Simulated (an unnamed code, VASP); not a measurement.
GaAs: VASP beside the unnamed code

```
CELL_PARAMETERS angstrom
0.00000 2.67780 2.67780
2.67780 0.00000 2.67780
2.67780 2.67780 0.00000
ATOMIC_POSITIONS crystal
Ga 0.00000 0.00000 0.00000
As 0.50000 0.50000 0.50000
```

Alike in both runs: task single point; functional PBE; k mesh 9 × 9 × 9; occupations fermi-dirac, width 0.05 eV; no spin polarisation.

```csv
,VASP,unnamed code
version,VASP 6.6.1,unnamed code
potentials or method,"VASP PAW PBE potentials, release 64 (Ga_d, As)",unnamed-code PAW soft_1
plane-wave cutoff (eV),500,420
valence electrons in the cell,18,28
```

```tsv
	VASP	unnamed code	unnamed code less VASP
gap on the k mesh at the Fermi level (eV)	none	none	-
pressure (GPa)	1.6	1.5	-0.18
```

A gap of «none» marks a metal or a gap that the smearing closes. The functional is the same, so the differences come from potentials, cutoffs and numerics. VASP's potentials hold 18 valence electrons a cell and the unnamed code's 28, so a difference there can come from the potentials and not from the codes.

Time and hardware:

- unnamed code: 1.3 s of wall time on 1 thread of an Intel Xeon at 2.3 GHz, started by `dft run input.yaml --threads 1 --pin off --max-ram 3584MiB --backend cpu --events-out ev --progress --plain --runs-dir out`.

Each run was timed once on a host shared with other jobs, which can slow it. A run may also have computed things that aren't shown. The unnamed code was a development build. These times show the scale of the cost.
